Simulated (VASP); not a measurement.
**WS2: single point with PBEsol**

The system is WS2, a slab with vacuum.

```
W S
1.0
     3.14578    0.00000    0.00000
    -1.57289    2.72432    0.00000
     0.00000    0.00000   17.20772
W S
1 2
Direct
  0.33333 0.66667 0.00000
  0.66667 0.33333 0.90895
  0.66667 0.33333 0.09105
```

```json
{"Program": "VASP 6.6.1", "Task": "single point", "Functional": "PBEsol", "Potentials or basis": "VASP PAW PBE potentials, release 64 (W_sv, S)", "Cutoff": "520 eV", "k mesh": "12 × 12 × 2", "Occupations": "gaussian, width 0.02 eV", "Spin": "no spin polarisation", "Dipole correction": "no", "Further INCAR settings": "ALGO = Normal; EDIFF = 1e-06; NBANDS = 20"}
```

```json
{
  "Largest force": "0.025 eV/Å",
  "Band gap on the k mesh": "1.94 eV"
}
```

Forces in eV/Å, atoms in the order of the input:
```
W    0.000  0.000  0.000
S    0.000  0.000 -0.025
S    0.000  0.000  0.025
```

Levels at points of the mesh, in eV from the valence-band top:
| k point | band 10 | band 11 | band 12 | band 13 | band 14 | band 15 | band 16 | band 17 |
| --- | --- | --- | --- | --- | --- | --- | --- | --- |
| (0.00, 0.00, 0.00) | -2.19 | -1.57 | -1.57 | -0.13 | 2.99 | 2.99 | 3.17 | 3.17 |
| (0.50, 0.00, 0.00) | -3.44 | -2.19 | -1.19 | -0.96 | 3.01 | 3.43 | 4.09 | 4.86 |
| (0.00, 0.00, 0.50) | -2.19 | -1.57 | -1.57 | -0.13 | 2.99 | 2.99 | 3.17 | 3.17 |
| (0.50, 0.00, 0.50) | -3.44 | -2.19 | -1.19 | -0.96 | 3.01 | 3.43 | 4.09 | 4.86 |

Wall time 6.4 min on 1 thread of AMD EPYC 7R43 64-Core Processor (Zen 3) (shared host), peak memory 0.25 GiB.

Caveat: there is no dipole correction, which matters where the two faces differ; the PAW data sets were made with another functional, which shifts forces and pressure a little; spin-orbit coupling is left out, which moves the levels of the heavy elements.
